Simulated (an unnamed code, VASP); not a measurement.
# InP3: VASP beside the unnamed code

```xyz
8
Lattice="3.6921 2.1316 3.3219 -3.6921 2.1316 3.3219 0.0000 -4.2633 3.3219" Properties=species:S:1:pos:R:3 pbc="T T T"
In    0.0000    0.0000    2.6937
In    0.0000    0.0000    7.2721
P     2.0350   -1.1749    6.1043
P     0.0000    2.3498    6.1043
P    -2.0350   -1.1749    6.1043
P    -2.0350    1.1749    3.8615
P     2.0350    1.1749    3.8615
P     0.0000   -2.3498    3.8615
```

Alike in both runs: functional r2SCAN; k mesh 6 × 6 × 6; occupations fermi-dirac, width 0.1 eV; no spin polarisation.

The unnamed code relaxed the structure, and its values are those at the end. VASP's run is a single point on that final structure, the one shown.

```csv
,VASP,unnamed code
version,VASP 6.6.1,unnamed code
potentials or method,"VASP PAW PBE potentials, release 64 (In_d, P), cutoff 520 eV",PAW plane waves
valence electrons in the cell,56,56
```

The unnamed code gave:

```
pressure (GPa)                     : 2.8
rms of the force components (eV/Å) : 0.002
```

Problem. Which values does VASP return?

Solution. Pressure (GPa): 2.4; rms of the force components (eV/Å): 0.053.

VASP's potentials were made for PBE, not for r2SCAN. The unnamed code's warnings: stress scf threshold loose.

How long it took:

- unnamed code: 70 s of wall time on 2 threads of an Arm Neoverse V1, started by `dft run input.yaml --threads 2 --pin off --max-ram 5632MiB --backend cpu --events-out ev --progress --plain --runs-dir out`.

Each run was timed once on a host shared with other jobs, which can slow it. The unnamed code's time covers its whole relaxation, of 4 steps. The unnamed code was a development build. These times show the scale of the cost.
